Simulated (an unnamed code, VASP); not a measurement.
**SrAl3: VASP beside the unnamed code**

```xyz
4
Lattice="4.4735 -0.0480 -0.0467 -0.0480 4.5157 0.0200 -0.0467 0.0200 4.4693" Properties=species:S:1:pos:R:3 pbc="T T T"
Sr    0.2433    0.0930   -0.0720
Al   -0.2551    2.2774    2.2356
Al    2.0546    2.1589    0.1172
Al    2.3361   -0.0417    2.1619
```

Change from the starting cell: all atoms moved at random (sigma 0.15 Å), cell strained at random (1 %).

Alike in both runs: task single point; functional PBE; k mesh 8 × 8 × 8; occupations gaussian, width 0.05 eV; no spin polarisation.

```csv
,VASP,unnamed code
version,VASP 6.6.1,unnamed code
potentials or method,"VASP PAW PBE potentials, release 64 (Sr_sv, Al), cutoff 520 eV","scalar-relativistic, plane waves, PAW"
valence electrons in the cell,19,19
```

|  | VASP | unnamed code | unnamed code less VASP |
| --- | --- | --- | --- |
| gap on the k mesh at the Fermi level (eV) | none | none | - |
| pressure (GPa) | 1.6 | 1.6 | -0.04 |
| traceless stress, the component that is largest in VASP (GPa) | 2.67 | 2.66 | -0.008 |
| rms of the force components (eV/Å) | 0.875 | 0.871 | -0.0036 |

Atom by atom the forces differ by 0.004 eV/Å (rms over components). A gap of «none» marks a metal or a gap that the smearing closes. The functional is the same, so the differences come from potentials, cutoffs and numerics.

Cost of the runs:

|  | VASP | unnamed code |
| --- | --- | --- |
| wall time | not given | 28 s |
| run on | 1 core | 2 threads |
| processor | Intel Xeon 6975P-C (Granite Rapids) | Arm Neoverse N1 |
| launch command | `mpirun -np 1 vasp_std > vasp.out` | `dft run input.yaml --threads 2 --pin off --max-ram 2662MiB --backend cpu --events-out ev --progress --plain --runs-dir out` |

Each run was timed once on a host shared with other jobs, which can slow it. A time includes anything else that the run computed. The unnamed code was a development build. These times show the scale of the cost.
